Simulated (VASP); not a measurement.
# NbTe (P-6m2) in VASP: notebook, part 2 of 2

VASP 6.6.1. Earlier steps stand in the parts before.

## (5) Vibrations by perturbation theory, PBEsol

File INCAR:

```
SYSTEM = NbTe
PREC     = Accurate       ! precision mode
ENCUT    = 520            ! plane-wave cutoff, eV
EDIFF    = 1E-8           ! SCF threshold, eV
ISMEAR   = -1             ! smearing method
SIGMA    = 0.05           ! smearing width, eV
LREAL    = .FALSE.        ! projectors in reciprocal space
LASPH    = .TRUE.         ! aspherical terms in the spheres
NELM     = 100            ! most SCF steps
ALGO     = Normal         ! electronic algorithm
ISIF     = 2              ! what is computed and relaxed
LWAVE    = .FALSE.        ! write WAVECAR
LCHARG   = .FALSE.        ! write CHGCAR
GGA      = PS             ! functional
NBANDS   = 16             ! bands
IBRION   = 8              ! ionic algorithm
NSW      = 1              ! ionic steps
```

File KPOINTS:

```
Automatic mesh
0
G
  8 8 6
  0 0 0
```

File POSCAR:

```
NbTe
1.0
    3.7029743866      0.0000000000      0.0000000000
   -1.8514871933      3.2068698884      0.0000000000
    0.0000000000      0.0000000000      3.6942110000
Te Nb
1 1
Direct
    0.6666666667      0.3333333333      0.0000000000
    0.0000000000      0.0000000000      0.5000000000
```

Potentials or basis: VASP PAW PBE potentials, release 64 (Te, Nb_sv).

On the command line:

```
cat potpaw_PBE.64/Te/POTCAR potpaw_PBE.64/Nb_sv/POTCAR > POTCAR
mpirun -np 1 vasp_std > vasp.out
```

OUTCAR:

```text
SYSTEM = NbTe
   PREC = Accurate
   ENCUT = 520
   EDIFF = 1E-8
   ISMEAR = -1
   LREAL = .FALSE.
   LASPH = .TRUE.
   NELM = 100
   ISIF = 2
   GGA = PS
   IBRION = 8
   NSW = 1

 ion  position               nearest neighbor table
   1  0.667  0.333  0.000-   2 2.83   2 2.83   2 2.83   2 2.83   2 2.83   2 2.83
   2  0.000  0.000  0.500-   1 2.83   1 2.83   1 2.83   1 2.83   1 2.83   1 2.83

  LATTYP: Found a hexagonal cell.
 ALAT       =     3.7029743866
 C/A-ratio  =     0.9976334196

  Lattice vectors:

[... 721 lines left out ...]
               1X          1Y          1Z          2X          2Y          2Z
  1X    -9.542124    0.000000    0.000000    9.542124    0.000000    0.000000
  1Y     0.000000   -9.542124    0.000000    0.000000    9.542124    0.000000
  1Z     0.000000    0.000000   -9.256596   -0.000000   -0.000000    9.256596
  2X     9.540855   -0.000000    0.000000   -9.540855    0.000000    0.000000
  2Y     0.000000    9.540855    0.000000    0.000000   -9.540855    0.000000
  2Z     0.000000    0.000000    9.285891   -0.000000    0.000000   -9.285891

 Eigenvectors and eigenvalues of the dynamical matrix
 ----------------------------------------------------

   1 f  =    6.585885 THz    41.380335 2PiTHz  219.681470 cm-1    27.237019 meV
             X         Y         Z           dx          dy          dz
      1.851487  1.068957  0.000000     0.000000    0.649133   -0.000000
      0.000000  0.000000  1.847106     0.000000   -0.760675    0.000000
[... 21 lines left out ...]
   6 f/i=    0.005064 THz     0.031817 2PiTHz    0.168910 cm-1     0.020942 meV
             X         Y         Z           dx          dy          dz
      1.851487  1.068957  0.000000     0.000000   -0.000000    0.761202
      0.000000  0.000000  1.847106    -0.000000   -0.000000    0.648515

--------------------------------------------------------------------------------------------------------

 ELASTIC MODULI CONTR FROM IONIC RELAXATION (kBar)
 Direction    XX          YY          ZZ          XY          YZ          ZX
 --------------------------------------------------------------------------------
 XX        -164.7635    164.7635      0.0000      0.0000      0.0000      0.0000
 YY         164.7635   -164.7635      0.0000     -0.0000      0.0000      0.0000
 ZZ           0.0000      0.0000      0.0000      0.0000      0.0000      0.0000
 XY           0.0000     -0.0000      0.0000   -164.7635      0.0000      0.0000
 YZ           0.0000      0.0000      0.0000      0.0000      0.0000      0.0000
 ZX           0.0000      0.0000      0.0000      0.0000      0.0000      0.0000
 --------------------------------------------------------------------------------
```

OSZICAR:

```text
N       E                     dE             d eps       ncg     rms          rms(c)
DAV:   1     0.146816967821E+03    0.14682E+03   -0.97037E+03  1280   0.109E+03
DAV:   2    -0.543916857047E+01   -0.15226E+03   -0.14838E+03  1648   0.364E+02
DAV:   3    -0.151641618845E+02   -0.97250E+01   -0.96004E+01  2320   0.688E+01
[... 90 lines left out ...]
RMM:  13    -0.509229910351E+00   -0.76243E-05   -0.19959E-05  4082   0.170E-03    0.219E-04
RMM:  14    -0.509225097590E+00    0.48128E-05    0.27661E-06  3691   0.131E-03    0.184E-04
RMM:  15    -0.509232588185E+00   -0.74906E-05   -0.14988E-05  3548   0.105E-03    0.134E-04
RMM:  16    -0.509227369729E+00    0.52185E-05   -0.64691E-07  3998   0.761E-04    0.130E-04
RMM:  17    -0.509231721926E+00   -0.43522E-05   -0.22667E-05  3869   0.606E-04    0.157E-04
RMM:  18    -0.509227575750E+00    0.41462E-05    0.11140E-05  3512   0.515E-04    0.146E-04
 Linear response finished
```

Wall time 4.8 min (1 thread of AMD EPYC 9R45 (Zen 5), shared host); peak memory 0.36 GiB.

What came out:

```yaml
Highest_phonon_frequency_at_Γ_LO-TO_splitting_left_out: 220 cm⁻¹
```

Phonon frequencies in cm⁻¹ (negative: imaginary):
```csv
q point,frequencies
"(0.000, 0.000, 0.000)",0 0 0 217 220 220
```

Caveat: the cell stands under pressure or tension, which shifts response properties; the PAW data sets were made with another functional, which shifts forces and pressure a little; spin-orbit coupling is left out, which moves the levels of the heavy elements.

## (6) Elastic constants, PBE

File INCAR:

```
SYSTEM = NbTe
ALGO = Normal
EDIFF = 1E-8
ENCUT = 600
GGA = PE
IBRION = 6
ISIF = 3
ISMEAR = -1
LASPH = .True.
LCHARG = .False.
LREAL = .False.
LWAVE = .False.
NELM = 80
NFREE = 2
NSW = 1
POTIM = 0.015
PREC = Accurate
SIGMA = 0.05
```

File KPOINTS:

```
k-points
0
Gamma
  6 6 5
  0 0 0
```

POSCAR is that of step 5.

Potentials or basis: VASP PAW PBE potentials, release 64 (Te, Nb_sv).

On the command line:

```
cat potpaw_PBE.64/Te/POTCAR potpaw_PBE.64/Nb_sv/POTCAR > POTCAR
mpirun -np 1 vasp_std > vasp.out
```

Wall time 14 min (1 thread of Intel Xeon 8259CL, shared host); peak memory 0.26 GiB.

It converged, with:

| Quantity | Value |
| --- | --- |
| Voigt bulk modulus | 118 GPa |
| Highest phonon frequency at Γ, LO-TO splitting left out | 224 cm⁻¹ |

Phonon frequencies in cm⁻¹ (negative: imaginary):
| q point | frequencies |
| --- | --- |
| (0.000, 0.000, 0.000) | 0 0 0 217 217 224 |

Elastic tensor in Voigt notation (GPa, in the Cartesian axes of the cell as first typed):
```
162  68  93   0   0   0
 68 162  93   0   0   0
 93  93 234   0   0   0
  0   0   0  85   0   0
  0   0   0   0  85   0
  0   0   0   0   0  47
```

Clamped-ion elastic tensor (GPa):
```
177  53  93   0   0   0
 53 177  93   0   0   0
 93  93 234   0   0   0
  0   0   0  85   0   0
  0   0   0   0  85   0
  0   0   0   0   0  62
```

On the elastic constants: the cell is under a tension of 0.73 GPa (a pressure of −0.73 GPa), the mean of the first three numbers on OUTCAR's first "in kB" line. By the convention of its IBRION = 6 tables, VASP leaves the pressure out of the nine constants of the upper-left block (C11, C12, …, C33). The slopes of stress against strain, which give the moduli and decide stability, include it. So 0.73 GPa was taken from those nine, and the others, such as C44, are unchanged. That makes C11 162 GPa in place of 163, and the Voigt bulk modulus 118 GPa in place of 119.

Caveat: spin-orbit coupling is left out, which moves the levels of the heavy elements.
